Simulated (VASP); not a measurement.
**HfN: single point with PBEsol**

The system is HfN.

```
Hf N
1.0
     0.00000    2.25101    2.25101
     2.25101    0.00000    2.25101
     2.25101    2.25101    0.00000
Hf N
1 1
Direct
  0.00000 0.00000 0.00000
  0.50000 0.50000 0.50000
```

```yaml
Program: VASP 6.6.1
Task: single point
Functional: PBEsol
Potentials_or_basis: VASP PAW PBE potentials, release 64 (Hf_pv, N)
Cutoff: 600 eV
k_mesh: 10 × 10 × 10
Occupations: fermi-dirac, width 0.05 eV
Spin: no spin polarisation
```

- Pressure: -2.3 GPa
- Band gap on the k mesh: zero (an odd number of electrons rules out a gap without spin polarisation)

Levels at points of the mesh, in eV from the Fermi level:
| k point | band 4 | band 5 | band 6 | band 7 | band 8 | band 9 | band 10 | band 11 | band 12 | band 13 |
| --- | --- | --- | --- | --- | --- | --- | --- | --- | --- | --- |
| (0.00, 0.00, 0.00) | -17.54 | -3.03 | -3.03 | -3.03 | -0.41 | -0.41 | -0.41 | 1.88 | 1.94 | 1.94 |
| (0.50, 0.00, 0.00) | -14.70 | -9.00 | -6.26 | -6.26 | 3.31 | 3.74 | 3.74 | 4.43 | 8.97 | 8.97 |
| (0.50, 0.50, 0.00) | -16.42 | -5.42 | -3.92 | -3.70 | -3.70 | 4.12 | 5.60 | 5.60 | 5.71 | 8.05 |

It took 29 s on 1 thread of Intel Xeon 8259CL, on a shared host, peak memory 0.17 GiB.

Caveat: the PAW data sets were made with another functional, which shifts forces and pressure a little; spin-orbit coupling is left out, which moves the levels of the heavy elements; an odd number of electrons without spin polarisation forces a metal; a magnetic or distorted state may lie lower.
